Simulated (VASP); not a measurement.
# Fe (Pm-3m) in VASP: a series of runs

Fe is run at these levels: PBE; tasks: electric field gradients.

Everything below comes from runs of VASP 6.6.1. Logs are shortened: lines on timing, memory, paths and dates and some standing lists are left out, and cuts for length are marked.

**1. The cell of the first run**

The structure is cubic, space group Pm-3m (No. 221). The conventional cell has a = 2.320 Å, b = 2.320 Å, c = 2.320 Å, α = 90.00°, β = 90.00°, γ = 90.00°. Fe (site symmetry m-3m) has 6 Fe at 2.32 Å within 3.1 Å.

**2. Electric field gradients, PBE, collinear spin, ferromagnetic start (volume scaled by 0.9405)**

The input, INCAR:

```
PREC = Accurate
ENCUT = 520
EDIFF = 1E-8
ISMEAR = -1
SIGMA = 0.03
LREAL = False
LASPH = True
NELM = 150
ALGO = Normal
ISIF = 2
LWAVE = False
LCHARG = False
ISPIN = 2
MAGMOM = 3
LORBIT = 11
LMAXMIX = 4
GGA = PE
LEFG = True
NBANDS = 14
```

The input, KPOINTS:

```
regular mesh
0
Gamma
  18 18 18
```

The input, POSCAR:

```
Fe
1.0
    2.3199158621      0.0000000000      0.0000000000
    0.0000000000      2.3199158621      0.0000000000
    0.0000000000      0.0000000000      2.3199158621
Fe
1
Direct
    0.0000000000      0.0000000000      0.0000000000
```

Potentials or basis: VASP PAW PBE potentials, release 64 (Fe).

Command:

```
> cat potpaw_PBE.64/Fe/POTCAR > POTCAR
> mpirun -np 1 vasp_std > vasp.out
```

OUTCAR:

```text
PREC = Accurate
   ENCUT = 520
   EDIFF = 1E-8
   ISMEAR = -1
   LREAL = False
   LASPH = True
   NELM = 150
   ISIF = 2
   ISPIN = 2
   LORBIT = 11
   GGA = PE

 ion  position               nearest neighbor table
   1  0.000  0.000  0.000-

  LATTYP: Found a simple cubic cell.
 ALAT       =     2.3199158621

  Lattice vectors:

 A1 = (   2.3199158621,   0.0000000000,   0.0000000000)
 A2 = (   0.0000000000,   2.3199158621,   0.0000000000)
 A3 = (   0.0000000000,   0.0000000000,   2.3199158621)

Analysis of symmetry for initial positions (statically):
=====================================================================
 Subroutine PRICEL returns:
 Original cell was already a primitive cell.

 Routine SETGRP: Setting up the symmetry group for a
 simple cubic supercell.

 Subroutine GETGRP returns: Found 48 space group operations
 (whereof 48 operations were pure point group operations)
 out of a pool of 48 trial point group operations.

The static configuration has the point symmetry O_h .

Analysis of symmetry for dynamics (positions and initial velocities):
=====================================================================
 Subroutine PRICEL returns:
 Original cell was already a primitive cell.

 Routine SETGRP: Setting up the symmetry group for a
 simple cubic supercell.

 Subroutine GETGRP returns: Found 48 space group operations
 (whereof 48 operations were pure point group operations)
 out of a pool of 48 trial point group operations.

The dynamic configuration has the point symmetry O_h .

Analysis of structural, dynamic, and magnetic symmetry:
=====================================================================
 Subroutine PRICEL returns:
 Original cell was already a primitive cell.

 Routine SETGRP: Setting up the symmetry group for a
 simple cubic supercell.

 Subroutine GETGRP returns: Found 48 space group operations
 (whereof 48 operations were pure point group operations)
 out of a pool of 48 trial point group operations.

The overall configuration has the point symmetry O_h .

 Subroutine INISYM returns: Found 48 space group operations
 (whereof 48 operations are pure point group operations),
 and found     1 'primitive' translations

----------------------------------------------------------------------------------------

                                     Primitive cell

  volume of cell :      12.4858

  direct lattice vectors                    reciprocal lattice vectors
     2.319915862  0.000000000  0.000000000     0.431050115  0.000000000  0.000000000
     0.000000000  2.319915862  0.000000000     0.000000000  0.431050115  0.000000000
     0.000000000  0.000000000  2.319915862     0.000000000  0.000000000  0.431050115

  length of vectors
     2.319915862  2.319915862  2.319915862     0.431050115  0.431050115  0.431050115

  position of ions in fractional coordinates (direct lattice)
     0.000000000  0.000000000  0.000000000

  ion indices of the primitive-cell ions
   primitive index   ion index
                 1           1

----------------------------------------------------------------------------------------

 KPOINTS: regular mesh

Automatic generation of k-mesh.
 Grid dimensions read from file:
 generate k-points for:   18   18   18

 Generating k-lattice:

  Cartesian coordinates                     Fractional coordinates (reciprocal lattice)
     0.023947229  0.000000000  0.000000000     0.055555556  0.000000000  0.000000000
     0.000000000  0.023947229  0.000000000     0.000000000  0.055555556  0.000000000
     0.000000000  0.000000000  0.023947229     0.000000000  0.000000000  0.055555556

  Length of vectors
     0.023947229  0.023947229  0.023947229

  Shift w.r.t. Gamma in fractional coordinates (k-lattice)
     0.000000000  0.000000000  0.000000000

 Subroutine IBZKPT returns following result:
 ===========================================

 Found    220 irreducible k-points:

 Following reciprocal coordinates:
            Coordinates               Weight
  0.000000  0.000000  0.000000      1.000000
  0.055556  0.000000  0.000000      6.000000
  0.111111  0.000000  0.000000      6.000000
  0.166667  0.000000  0.000000      6.000000
  0.222222  0.000000  0.000000      6.000000
  0.277778  0.000000  0.000000      6.000000
[... 16 lines left out ...]
  0.277778  0.111111  0.000000     24.000000
  0.333333  0.111111  0.000000     24.000000
 [... further k-points ...]
   k-points           NKPTS =    220   k-points in BZ     NKDIM =    220   number of bands    NBANDS=     14
   number of dos      NEDOS =    301   number of ions     NIONS =      1
   total plane-waves  NPLWV =   5832
   dimension x,y,z NGX =    18 NGY =   18 NGZ =   18
   dimension x,y,z NGXF=    36 NGYF=   36 NGZF=   36
   ions per type =               1
   NGX,Y,Z   is equivalent  to a cutoff of  12.90, 12.90, 12.90 a.u.
   NGXF,Y,Z  is equivalent  to a cutoff of  25.80, 25.80, 25.80 a.u.
 SYSTEM =  unknown system
   PREC   = accura    normal or accurate (medium, high low for compatibility)
   ISTART =      0    job   : 0-new  1-cont  2-samecut
   ICHARG =      2    charge: 1-file 2-atom 10-const
   ISPIN  =      2    spin polarized calculation?
   LNONCOLLINEAR =      F non collinear calculations
   LSORBIT =      F    spin-orbit coupling
   LASPH  =      T    aspherical Exc in radial PAW
   ENCUT  =  520.0 eV  38.22 Ry    6.18 a.u.   4.31  4.31  4.31*2*pi/ulx,y,z
   NELM   =    150;   NELMIN=  2; NELMDL= -5     # of ELM steps
   EDIFF  = 0.1E-07   stopping-criterion for ELM
   LREAL  =      F    real-space projection
   EDIFFG = 0.1E-06   stopping-criterion for IOM
   NSW    =      0    number of steps for IOM
   IBRION =     -1    ionic relax: 0-MD 1-quasi-New 2-CG
   NFREE  =      0    steps in history (QN), initial steepest desc. (CG)
   ISIF   =      2    stress and relaxation
   ISYM   =      2    0-nonsym 1-usesym 2-fastsym
   POTIM  = 0.5000    time-step for ionic-motion
   TEBEG  =    0.0;   TEEND  =   0.0 temperature during run
   PSTRESS=    0.0 pullay stress
   NELECT =       8.0000    total number of electrons
   NUPDOWN=      -1.0000    fix difference up-down
   EMIN   =  10.00;   EMAX   =-10.00  energy-range for DOS
   EFERMI =   0.00;   METHOD = LEGACY
   ISMEAR =    -1;   SIGMA  =   0.03  broadening in eV -4-tet -1-fermi 0-gaus
   EFERMI_NEDOS =   21; number of points for ismear=-14 and -15
   IALGO  =     38    algorithm
   IMIX   =      4    mixing-type and parameters
     AMIX     =   0.40;   BMIX     =  1.00
     AMIX_MAG =   1.60;   BMIX_MAG =  1.00
  volume/ion in A,a.u.               =      12.49        84.26
  Fermi-wavevector in a.u.,A,eV,Ry     =   1.411343  2.667052 27.101298  1.991889
  Thomas-Fermi vector in A             =   2.533204
   LORBIT       =     11    0 simple, 1 ext, 2 COOP (PROOUT), +10 PAW based schemes
   GGA     = PE    functional components
   LHFCALC =     F    Hartree Fock is set to
   AEXX    =    0.0000 exact exchange contribution
   IVDW    =     0    specifies the selected vdW correction
   LEPSILON=     F    determine dielectric tensor
   LRPA    =     F    only Hartree local field effects (RPA)
 spin polarized calculation
  energy-cutoff  :      520.00
  volume of cell :       12.49
 maximum number of plane-waves:       356
 NGX is ok and might be reduce to    18
   NGX =  9   NGY =  9   NGZ =  9

 number of electron       7.9999994 magnetization       2.3058152

 Free energy of the ion-electron system (eV)
  ---------------------------------------------------
  ext. energy  EPLUGINS =         0.00000000
  ---------------------------------------------------
  free energy    TOTEN  =        -7.46685558 eV

  energy without entropy =       -7.46420593  energy(sigma->0) =       -7.46553076

 E-fermi :   5.2121     XC(G=0): -12.4848

 val. band max:        5.2056208539   @ k =   0.4444   0.1111   0.0556
 cond. band min:       5.2202540654   @ k =   0.5000   0.2222   0.1667
 fundamental gap:      0.0146332116
 Fermi energy:         5.2121034011

 spin component 1

 k-point     1 :       0.0000    0.0000    0.0000
  band No.  band energies     occupation
      1      -2.9110      1.00000
      2       1.1068      1.00000
      3       1.1068      1.00000
      4       4.7816      1.00000
      5       4.7816      1.00000
      6       4.7816      1.00000
      7      24.6881      0.00000
      8      24.6881      0.00000
      9      24.6881      0.00000
     10      28.7045      0.00000
     11      28.7045      0.00000
     12      33.3820      0.00000
     13      45.9070      0.00000
     14      45.9070      0.00000

 k-point     2 :       0.0556    0.0000    0.0000
  band No.  band energies     occupation
      1      -2.8161      1.00000
      2       1.1227      1.00000
      3       1.1607      1.00000
      4       4.7368      1.00000
      5       4.7369      1.00000
      6       4.7851      1.00000
      7      23.4934      0.00000
      8      24.8196      0.00000
      9      24.8196      0.00000
     10      28.7018      0.00000
[... 362 lines left out ...]
 k-point    24 :       0.3333    0.1111    0.0000
  band No.  band energies     occupation
      1       0.1424      1.00000
      2       1.6848      1.00000
      3       2.5942      1.00000
      4       3.7788      1.00000
      5       4.0124      1.00000
      6       4.7180      1.00000
      7      13.2479      0.00000
      8      24.4950      0.00000
      9      29.3440      0.00000
     10      30.0058      0.00000
     11      32.6782      0.00000
     12      36.7242      0.00000
     13      38.8963      0.00000
     14      39.5680      0.00000

 [... further k-points ...]

 spin component 2

 k-point     1 :       0.0000    0.0000    0.0000
  band No.  band energies     occupation
      1      -2.6118      1.00000
      2       2.5167      1.00000
      3       2.5171      1.00000
      4       7.7533      0.00000
      5       7.7534      0.00000
      6       7.7540      0.00000
      7      25.3185      0.00000
      8      25.3185      0.00000
      9      25.3186      0.00000
     10      29.1346      0.00000
     11      29.1347      0.00000
     12      33.2460      0.00000
     13      46.3512      0.00000
     14      46.3512      0.00000

 k-point     2 :       0.0556    0.0000    0.0000
  band No.  band energies     occupation
      1      -2.5165      1.00000
      2       2.5350      1.00000
      3       2.5705      1.00000
      4       7.6996      0.00000
      5       7.7002      0.00000
      6       7.7575      0.00000
      7      24.0913      0.00000
      8      25.4571      0.00000
      9      25.4571      0.00000
     10      29.1215      0.00000
[... 362 lines left out ...]
 k-point    24 :       0.3333    0.1111    0.0000
  band No.  band energies     occupation
      1       0.6472      1.00000
      2       3.1551      1.00000
      3       3.9300      1.00000
      4       6.4746      0.00000
      5       6.5720      0.00000
      6       7.6763      0.00000
      7      14.1332      0.00000
      8      25.0302      0.00000
      9      30.0995      0.00000
     10      30.1198      0.00000
     11      33.1847      0.00000
     12      37.1990      0.00000
     13      39.6346      0.00000
     14      39.9783      0.00000

 [... further k-points ...]
[... 5 lines left out ...]
  --------------------------------------------------------------------------------------
  -------------------------------------------------------------------------------------
  Total        0.7363456      0.7363456      0.7363456      0.0000000     -0.0000000     -0.0000000
  in kB       94.4877678     94.4877678     94.4877678      0.0000000     -0.0000000     -0.0000000
  external PRESSURE =      94.4877678 kB  Pullay stress =       0.0000000 kB

 VOLUME and BASIS-vectors are now :
 -----------------------------------------------------------------------------
  energy-cutoff  :      520.00
  volume of cell :       12.49
      direct lattice vectors                 reciprocal lattice vectors
     2.319915862  0.000000000  0.000000000     0.431050115  0.000000000  0.000000000
     0.000000000  2.319915862  0.000000000     0.000000000  0.431050115  0.000000000
     0.000000000  0.000000000  2.319915862     0.000000000  0.000000000  0.431050115

 POSITION                                       TOTAL-FORCE (eV/Angst)
 -----------------------------------------------------------------------------------
      0.00000      0.00000      0.00000         0.000000      0.000000      0.000000
 -----------------------------------------------------------------------------------
    total drift:                               -0.000000      0.000000      0.000000

  FREE ENERGIE OF THE ION-ELECTRON SYSTEM (eV)
  ---------------------------------------------------
  free  energy   TOTEN  =        -7.4668555846 eV

  energy  without entropy=       -7.4642059282  energy(sigma->0) =       -7.46553076

 Electric field gradients (V/A^2)
---------------------------------------------------------------------
 ion       V_xx      V_yy      V_zz      V_xy      V_xz      V_yz
---------------------------------------------------------------------
   1      -0.000     0.000    -0.000    -0.000     0.000     0.000
---------------------------------------------------------------------

 Electric field gradients after diagonalization (V/A^2)
 (convention: |V_zz| > |V_xx| > |V_yy|)
----------------------------------------------------------------------
 ion       V_xx      V_yy      V_zz     asymmetry (V_yy - V_xx)/ V_zz
----------------------------------------------------------------------
   1      -0.000    -0.000     0.000       0.190
----------------------------------------------------------------------

           NMR quadrupolar parameters

 Cq : quadrupolar parameter    Cq=e*Q*V_zz/h
 eta: asymmetry parameters     (V_yy - V_xx)/ V_zz
 Q  : nuclear electric quadrupole moment in mb (millibarn)
----------------------------------------------------------------------
 ion       Cq(MHz)       eta       Q (mb)
----------------------------------------------------------------------
   1       0.000       0.190       1.000
----------------------------------------------------------------------

 total charge

# of ion       s       p       d       tot
------------------------------------------
    1        0.519   0.450   6.319   7.289

 magnetization (x)

# of ion       s       p       d       tot
------------------------------------------
    1        0.003  -0.010   2.297   2.290
```

Run time: 61 s. Hardware: 1 thread of Intel Xeon 6975P-C, shared host; peak memory 0.17 GiB.

Results:

```yaml
Free_energy: -7.4669 eV
Pressure: 9.4 GPa
Net_moment: 2.31 μB per cell
Site_moments: Fe +2.29 μB
Valence_electrons_inside_the_program's_atomic_spheres: Fe 7.29
```

Caveat: without QUAD_EFG the Cq values of the log hold for a quadrupole moment of 1 mb, not for the nuclei.

(Part 1 of 4 ends here.)
